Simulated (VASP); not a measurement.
A run of VASP 6.6.1 is set up as follows.

INCAR

```
PREC = Accurate ; ENCUT = 520
EDIFF = 1E-6 ; ISMEAR = 0
SIGMA = 0.05 ; LREAL = False
LASPH = True ; NELM = 100
ALGO = Normal ; ISIF = 2
LWAVE = False ; LCHARG = False
LDIPOL = True ; IDIPOL = 3
DIPOL = 0.5 0.5 0.322 ; GGA = PE
IVDW = 12 ; NBANDS = 37
```

Contents of KPOINTS:

```
Automatic mesh
0
Gamma
  8 7 1
```

Contents of POSCAR:

```
C11O
1.0
    3.6473242347      0.0000000000      0.0000000000
   -1.6658829406      3.9310150970      0.0000000000
    0.0000000000      0.0000000000     23.1809581692
C O
11 1
Direct
    0.5001799340      0.3333933113      0.1725554212
    0.4998200660      0.6666066887      0.1725554212
    0.5001799340      0.8333933113      0.2257231425
    0.4998200660      0.1666066887      0.2257231425
    0.5000212331      0.3353169669      0.2788716798
    0.4999787669      0.6646830331      0.2788716798
    0.5001286273      0.8366480408      0.3322552327
    0.4998713727      0.1633519592      0.3322552327
    0.4997623703      0.3544335274      0.3809574266
    0.5002376297      0.6455664726      0.3809574266
    1.2497623703      0.3544335274      0.5686114471
    1.2497623703      0.3544335274      0.5190017635
```

Potentials or basis: VASP PAW PBE potentials, release 64 (C, O).

The run is started by

```bash
$ cat potpaw_PBE.64/C/POTCAR potpaw_PBE.64/O/POTCAR > POTCAR
$ mpirun -np 1 vasp_std > vasp.out
```

Problem. Estimate the largest force.

Solution. 6.777 eV/Å.

Problem. Predict the band gap on the k mesh.

Solution. Zero (bands 25 and 26 overlap by 0.74 eV).

Forces in eV/Å, atoms in the order of the input:
```
C   -2.626  6.144  1.136
C    2.626 -6.143  1.136
C   -0.160  0.381 -1.176
C    0.160 -0.382 -1.176
C    0.005 -0.006 -0.001
C   -0.008  0.008 -0.002
C   -0.001  0.008  0.005
C    0.008 -0.014  0.013
C    0.040 -0.062  0.000
C   -0.024  0.082  0.026
C    0.003  0.003 -0.718
O   -0.023 -0.018  0.757
```

The PBE+D3(BJ) single point behind this (12 atoms in its input) took 14 min of wall time on one MPI rank of virtual AMD Turin. The host was shared with other jobs.
